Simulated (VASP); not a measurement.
# Mo in VASP: single point with PBE

Aim: the single point of Mo with PBE.

Program: VASP 6.6.1. These are calculated values, not measurements. Logs are shortened: lines on timing, memory, paths and dates and some standing lists are left out, and cuts for length are marked.

## 1. The cell of the first run

The cell holds a slab with vacuum, 15 atoms: a = 5.699 Å, b = 5.699 Å, c = 23.045 Å, α = 90.00°, β = 90.00°, γ = 90.00°.

## 2. Single point, PBE (atoms taken out, then relaxed in part)

Input file INCAR:

```
PREC = Accurate
ENCUT = 520
EDIFF = 1E-6
ISMEAR = 0
SIGMA = 0.1
LREAL = Auto
LASPH = T
NELM = 60
ALGO = Fast
ISIF = 2
LWAVE = F
LCHARG = F
LDIPOL = T
IDIPOL = 3
DIPOL = 0.5 0.5 0.486
GGA = PE
NBANDS = 118
```

Input file KPOINTS:

```
regular mesh
0
Gamma
  5 5 1
```

Input file POSCAR:

```
Mo
1.0
    5.6992806600      0.0000000000      0.0000000000
    0.0000000000      5.6992806600      0.0000000000
    0.0000000000      0.0000000000     23.0450000429
Mo
15
Direct
    0.2500000000      0.2500000000      0.3688435662
    0.2500000000      0.7500000000      0.3688435662
    0.7500000000      0.2500000000      0.3688435662
    0.7500000000      0.7500000000      0.3688435662
    0.0000000000      0.0000000000      0.4562811922
    0.0000000000      0.5000000000      0.4562811922
    0.5000000000      0.0000000000      0.4562811922
    0.5000000000      0.5000000000      0.4562811922
    0.2477357928      0.2477357928      0.5395334870
    0.2477357928      0.7522642072      0.5395334870
    0.7522642072      0.2477357928      0.5395334870
    0.7522642072      0.7522642072      0.5395334870
    0.0000000000      0.5000000000      0.6086347602
    0.5000000000      0.0000000000      0.6086347602
    0.5000000000      0.5000000000      0.6199039880
```

Potentials or basis: VASP PAW PBE potentials, release 64 (Mo_sv).

On the command line:

```sh
> cat potpaw_PBE.64/Mo_sv/POTCAR > POTCAR
> mpirun -np 1 vasp_std > vasp.out
```

OUTCAR:

```text
PREC = Accurate
   ENCUT = 520
   EDIFF = 1E-6
   ISMEAR = 0
   LREAL = Auto
   LASPH = T
   NELM = 60
   ISIF = 2
   GGA = PE

 ion  position               nearest neighbor table
   1  0.250  0.250  0.369-   2 2.85   3 2.85   2 2.85   3 2.85   7 2.85   8 2.85   5 2.85   6 2.85

   2  0.250  0.750  0.369-   1 2.85   4 2.85   1 2.85   4 2.85   7 2.85   8 2.85   5 2.85   6 2.85

   3  0.750  0.250  0.369-   1 2.85   4 2.85   4 2.85   1 2.85   7 2.85   8 2.85   5 2.85   6 2.85
[... 4 lines left out ...]
                             1 2.85   2 2.85   3 2.85   4 2.85
   6  0.000  0.500  0.456-   9 2.78  10 2.78  11 2.78  12 2.78   5 2.85   8 2.85   5 2.85   8 2.85
                             1 2.85   2 2.85   3 2.85   4 2.85
   7  0.500  0.000  0.456-   9 2.78  10 2.78  11 2.78  12 2.78   5 2.85   8 2.85   8 2.85   5 2.85
                             1 2.85   2 2.85   3 2.85   4 2.85
   8  0.500  0.500  0.456-   9 2.80  10 2.80  11 2.80  12 2.80   6 2.85   7 2.85   7 2.85   6 2.85
                             1 2.85   2 2.85   3 2.85   4 2.85
   9  0.248  0.248  0.540-  13 2.57  14 2.57  15 2.75   5 2.77   7 2.78   6 2.78   8 2.80  11 2.82
                            10 2.82  10 2.88  11 2.88
  10  0.248  0.752  0.540-  13 2.57  14 2.57  15 2.75   5 2.77   7 2.78   6 2.78   8 2.80  12 2.82
                             9 2.82  12 2.88   9 2.88
  11  0.752  0.248  0.540-  13 2.57  14 2.57  15 2.75   5 2.77   7 2.78   6 2.78   8 2.80  12 2.82
                             9 2.82  12 2.88   9 2.88
  12  0.752  0.752  0.540-  13 2.57  14 2.57  15 2.75   5 2.77   7 2.78   6 2.78   8 2.80  11 2.82
                            10 2.82  11 2.88  10 2.88
  13  0.000  0.500  0.609-   9 2.57  10 2.57  11 2.57  12 2.57  15 2.86  15 2.86
  14  0.500  0.000  0.609-   9 2.57  10 2.57  11 2.57  12 2.57  15 2.86  15 2.86
  15  0.500  0.500  0.620-   9 2.75  10 2.75  11 2.75  12 2.75  13 2.86  14 2.86  14 2.86  13 2.86

  LATTYP: Found a simple tetragonal cell.
 ALAT       =     5.6992806600
 C/A-ratio  =     4.0434927525

  Lattice vectors:

 A1 = (   5.6992806600,   0.0000000000,   0.0000000000)
 A2 = (   0.0000000000,   5.6992806600,   0.0000000000)
 A3 = (   0.0000000000,   0.0000000000,  23.0450000429)

Analysis of symmetry for initial positions (statically):
=====================================================================
 Subroutine PRICEL returns:
 Original cell was already a primitive cell.

 Routine SETGRP: Setting up the symmetry group for a
 simple tetragonal supercell.

 Subroutine GETGRP returns: Found  8 space group operations
 (whereof  8 operations were pure point group operations)
 out of a pool of 16 trial point group operations.

The static configuration has the point symmetry C_4v.

Analysis of symmetry for dynamics (positions and initial velocities):
=====================================================================
 Subroutine PRICEL returns:
 Original cell was already a primitive cell.

 Routine SETGRP: Setting up the symmetry group for a
 simple tetragonal supercell.

 Subroutine GETGRP returns: Found  8 space group operations
 (whereof  8 operations were pure point group operations)
 out of a pool of 16 trial point group operations.

The dynamic configuration has the point symmetry C_4v.

 Subroutine INISYM returns: Found  8 space group operations
 (whereof  8 operations are pure point group operations),
 and found     1 'primitive' translations

----------------------------------------------------------------------------------------

                                     Primitive cell

  volume of cell :     748.5431

  direct lattice vectors                    reciprocal lattice vectors
     5.699280660  0.000000000  0.000000000     0.175460740  0.000000000  0.000000000
     0.000000000  5.699280660  0.000000000     0.000000000  0.175460740  0.000000000
     0.000000000  0.000000000 23.045000043     0.000000000  0.000000000  0.043393361

  length of vectors
     5.699280660  5.699280660 23.045000043     0.175460740  0.175460740  0.043393361

  position of ions in fractional coordinates (direct lattice)
     0.250000000  0.250000000  0.368843566
     0.250000000  0.750000000  0.368843566
[... 51 lines left out ...]
     0.000000000  0.000000000  0.000000000

 Subroutine IBZKPT returns following result:
 ===========================================

 Found      6 irreducible k-points:

 Following reciprocal coordinates:
            Coordinates               Weight
  0.000000  0.000000  0.000000      1.000000
  0.200000  0.000000  0.000000      4.000000
  0.400000  0.000000  0.000000      4.000000
  0.200000  0.200000  0.000000      4.000000
  0.400000  0.200000  0.000000      8.000000
  0.400000  0.400000  0.000000      4.000000
   k-points           NKPTS =      6   k-points in BZ     NKDIM =      6   number of bands    NBANDS=    118
   number of dos      NEDOS =    301   number of ions     NIONS =     15
   total plane-waves  NPLWV = 317520
   dimension x,y,z NGX =    42 NGY =   42 NGZ =  180
   dimension x,y,z NGXF=    84 NGYF=   84 NGZF=  360
   ions per type =              15
   NGX,Y,Z   is equivalent  to a cutoff of  12.25, 12.25, 12.99 a.u.
   NGXF,Y,Z  is equivalent  to a cutoff of  24.50, 24.50, 25.97 a.u.
 SYSTEM =  unknown system
   PREC   = accura    normal or accurate (medium, high low for compatibility)
   ISTART =      0    job   : 0-new  1-cont  2-samecut
   ICHARG =      2    charge: 1-file 2-atom 10-const
   ISPIN  =      1    spin polarized calculation?
   LNONCOLLINEAR =      F non collinear calculations
   LSORBIT =      F    spin-orbit coupling
   LASPH  =      T    aspherical Exc in radial PAW
   ENCUT  =  520.0 eV  38.22 Ry    6.18 a.u.  10.60 10.60 42.85*2*pi/ulx,y,z
   NELM   =     60;   NELMIN=  2; NELMDL= -5     # of ELM steps
   EDIFF  = 0.1E-05   stopping-criterion for ELM
   LREAL  =      T    real-space projection
   EDIFFG = 0.1E-04   stopping-criterion for IOM
   NSW    =      0    number of steps for IOM
   IBRION =     -1    ionic relax: 0-MD 1-quasi-New 2-CG
   NFREE  =      0    steps in history (QN), initial steepest desc. (CG)
   ISIF   =      2    stress and relaxation
   ISYM   =      2    0-nonsym 1-usesym 2-fastsym
   POTIM  = 0.5000    time-step for ionic-motion
   TEBEG  =    0.0;   TEEND  =   0.0 temperature during run
   PSTRESS=    0.0 pullay stress
   NELECT =     210.0000    total number of electrons
   NUPDOWN=      -1.0000    fix difference up-down
   EMIN   =  10.00;   EMAX   =-10.00  energy-range for DOS
   EFERMI =   0.00;   METHOD = LEGACY
   ISMEAR =     0;   SIGMA  =   0.10  broadening in eV -4-tet -1-fermi 0-gaus
   EFERMI_NEDOS =   21; number of points for ismear=-14 and -15
   IALGO  =     68    algorithm
   IMIX   =      4    mixing-type and parameters
     AMIX     =   0.40;   BMIX     =  1.00
     AMIX_MAG =   1.60;   BMIX_MAG =  1.00
  volume/ion in A,a.u.               =      49.90       336.76
  Fermi-wavevector in a.u.,A,eV,Ry     =   1.071706  2.025231 15.627022  1.148554
  Thomas-Fermi vector in A             =   2.207454
   LORBIT       =      0    0 simple, 1 ext, 2 COOP (PROOUT), +10 PAW based schemes
   GGA     = PE    functional components
   LHFCALC =     F    Hartree Fock is set to
   AEXX    =    0.0000 exact exchange contribution
   IVDW    =     0    specifies the selected vdW correction
   LEPSILON=     F    determine dielectric tensor
   LRPA    =     F    only Hartree local field effects (RPA)
 non-spin polarized calculation
 RMM-DIIS sequential band-by-band and
 Gauss-broadening in eV      SIGMA  =   0.10
  energy-cutoff  :      520.00
  volume of cell :      748.54
 maximum number of plane-waves:     20177
 NGX is ok and might be reduce to    42

 dipolmoment           0.000000      0.000000      0.028541 electrons x Angstroem

 number of electron     209.9999985 magnetization

 dipolmoment           0.000000      0.000000     -0.101227 electrons x Angstroem

 Free energy of the ion-electron system (eV)
  ---------------------------------------------------
  ext. energy  EPLUGINS =         0.00000000
  ---------------------------------------------------
  free energy    TOTEN  =      -146.65258959 eV

  energy without entropy =     -146.55878740  energy(sigma->0) =     -146.60568849

 E-fermi :   1.1049     XC(G=0):  -5.2213

 val. band max:        1.0851904026   @ k =   0.4000   0.2000   0.0000
 cond. band min:       1.1349481379   @ k =   0.0000   0.0000   0.0000
 fundamental gap:      0.0497577354
 Fermi energy:         1.1048795150

 k-point     1 :       0.0000    0.0000    0.0000
  band No.  band energies     occupation
      1     -59.7844      2.00000
      2     -59.7017      2.00000
      3     -59.6763      2.00000
      4     -59.6763      2.00000
      5     -59.6152      2.00000
      6     -59.6098      2.00000
[... 709 lines left out ...]
    116       2.0367      0.00000
    117       2.0926      0.00000
 [bands above 117 left out]

------------------------ aborting loop because EDIFF is reached ----------------------------------------

 vacuum level on the upper side and lower side of the slab       (xc-potential included)        -0.360         0.169

  FORCE on cell =-STRESS in cart. coord.  units (eV):
  Direction    XX          YY          ZZ          XY          YZ          ZX
  --------------------------------------------------------------------------------------
  -------------------------------------------------------------------------------------
  Total      -10.1865011    -10.1865011     -2.8352289      0.0000000      0.0000000      0.0000000
  in kB      -21.8031285    -21.8031285     -6.0685078      0.0000000      0.0000000      0.0000000
  external PRESSURE =     -16.5582550 kB  Pullay stress =       0.0000000 kB

 VOLUME and BASIS-vectors are now :
 -----------------------------------------------------------------------------
  energy-cutoff  :      520.00
  volume of cell :      748.54
      direct lattice vectors                 reciprocal lattice vectors
     5.699280660  0.000000000  0.000000000     0.175460740  0.000000000  0.000000000
     0.000000000  5.699280660  0.000000000     0.000000000  0.175460740  0.000000000
     0.000000000  0.000000000 23.045000043     0.000000000  0.000000000  0.043393361

 POSITION                                       TOTAL-FORCE (eV/Angst)
 -----------------------------------------------------------------------------------
      1.42482      1.42482      8.50000        -0.045083     -0.045083      0.407881
      1.42482      4.27446      8.50000        -0.045083      0.045083      0.407881
      4.27446      1.42482      8.50000         0.045083     -0.045083      0.407881
      4.27446      4.27446      8.50000         0.045083      0.045083      0.407881
      0.00000      0.00000     10.51500         0.000000      0.000000     -0.883134
      0.00000      2.84964     10.51500         0.000000      0.000000     -0.343188
      2.84964      0.00000     10.51500         0.000000      0.000000     -0.343188
      2.84964      2.84964     10.51500         0.000000      0.000000     -0.194029
      1.41192      1.41192     12.43355        -0.012495     -0.012495     -0.013146
      1.41192      4.28736     12.43355        -0.012495      0.012495     -0.013146
      4.28736      1.41192     12.43355         0.012495     -0.012495     -0.013146
      4.28736      4.28736     12.43355         0.012495      0.012495     -0.013146
      0.00000      2.84964     14.02599         0.000000      0.000000      0.063042
      2.84964      0.00000     14.02599         0.000000      0.000000      0.063042
      2.84964      2.84964     14.28569         0.000000      0.000000      0.058517
 -----------------------------------------------------------------------------------
    total drift:                                0.000000      0.000000      0.008699

  FREE ENERGIE OF THE ION-ELECTRON SYSTEM (eV)
  ---------------------------------------------------
  free  energy   TOTEN  =      -146.6525895893 eV

  energy  without entropy=     -146.5587873968  energy(sigma->0) =     -146.60568849

 vacuum level on the upper side and lower side of the slab         4.910         5.448
```

Run time: 29 min. Hardware: 1 thread of Oxide Virtual Turin-like, shared host; peak memory 0.79 GiB.

Results:

| Quantity | Value |
| --- | --- |
| Free energy | -146.6526 eV |
| Largest force | 0.883 eV/Å |
| Band gap on the k mesh | zero (bands 105 and 106 overlap by 0.32 eV) |

Forces on the atoms (eV/Å):
```
Mo  -0.045 -0.045  0.408
Mo  -0.045  0.045  0.408
Mo   0.045 -0.045  0.408
Mo   0.045  0.045  0.408
Mo   0.000  0.000 -0.883
Mo   0.000  0.000 -0.343
Mo   0.000  0.000 -0.343
Mo   0.000  0.000 -0.194
Mo  -0.012 -0.012 -0.013
Mo  -0.012  0.012 -0.013
Mo   0.012 -0.012 -0.013
Mo   0.012  0.012 -0.013
Mo   0.000  0.000  0.063
Mo   0.000  0.000  0.063
Mo   0.000  0.000  0.059
```

Caveat: the cell differs from its parent crystal (atoms taken out, then relaxed in part).

The gap in the log of VASP goes by the Fermi energy; the results here count the filled bands.